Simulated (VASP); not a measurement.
Set up this calculation in VASP 6.6.1, as the native input.

- Task: single point
- Functional: PBE
- Potentials or basis: VASP PAW PBE potentials, release 64 (K_sv, Cd, P)
- Cutoff: 520 eV
- k mesh: 6 × 4 × 4
- Occupations: gaussian, width 0.2 eV
- Spin: no spin polarisation
- Dipole correction: no
- Further INCAR settings: ALGO = Normal; EDIFF = 1e-06; NBANDS = 54

The structure of KCd2P2 lies in POSCAR:

```
KCd2P2
1.0
    2.1841258666     -3.7789966516      0.0032770200
   -6.5547230217     -3.7807815848     -0.0223395881
   -0.0235793416     -0.0055427877     -7.9799371763
K Cd P
2 4 4
Direct
    0.0000936426      0.0000002474     -0.0000034664
    0.5000445996      0.4999885602      0.0000005694
    0.4997750995      0.8337136230      0.3700366191
    0.0002017609      0.3336963926      0.3701183099
   -0.0001217070      0.6662971376      0.6298678979
    0.5000478827      0.1662945974      0.6299914718
    0.5003133695      0.8327031437      0.7170151054
    0.0004455132      0.3327335381      0.7170570234
   -0.0005665593      0.6672808453      0.2829215729
    0.4997663983      0.1672919147      0.2829948966
```

One way to write it, as run:

INCAR

```
PREC = Accurate
ENCUT = 520
EDIFF = 1E-6
ISMEAR = 0
SIGMA = 0.2
LREAL = F
LASPH = T
NELM = 100
ALGO = Normal
ISIF = 2
LWAVE = F
LCHARG = F
GGA = PE
NBANDS = 54
```

KPOINTS

```
regular mesh
0
Gamma
  6 4 4
```

Potentials or basis: VASP PAW PBE potentials, release 64 (K_sv, Cd, P).

The run is started by

```console
$ cat potpaw_PBE.64/K_sv/POTCAR potpaw_PBE.64/Cd/POTCAR potpaw_PBE.64/P/POTCAR > POTCAR
$ mpirun -np 1 vasp_std > vasp.out
```

Results of the run:

- Pressure: 0.2 GPa
- Largest force: 0.029 eV/Å
- Band gap on the k mesh: zero (bands 43 and 44 overlap by 1.09 eV)

Wall time 15 min on 1 thread of Intel Xeon 8259CL, on a shared host, peak memory 0.7 GiB.
